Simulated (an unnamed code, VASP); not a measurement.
## One calculation of Si, two programs

```
Si
1.0
     8.50000    0.00000    0.00000
     0.00000    8.50000    0.00000
     0.00000    0.00000    8.50000
Si
1
Cartesian
  0.0000 0.0000 0.0000
```

Alike in both runs: task single point; functional PBE; k mesh 1 × 1 × 1; collinear spin.

```csv
,VASP,unnamed code
version,VASP 6.6.1,unnamed-code development build
potentials or method,"VASP PAW PBE potentials, release 64 (Si)",scalar-relativistic
plane-wave cutoff (eV),400,490
occupations,"fermi-dirac, width 0.1 eV",fermi-dirac
```

```csv
,VASP,unnamed code,unnamed code less VASP
net moment per atom (μB),2.00,2.00,0.000
size of the moment on the site where the two differ most (μB),0.57,1.99,+1.416
```

Site moments also hang on the region over which each program counts them. The unnamed code's warnings: negative dielectric reading, open shared shell at semilocal close.
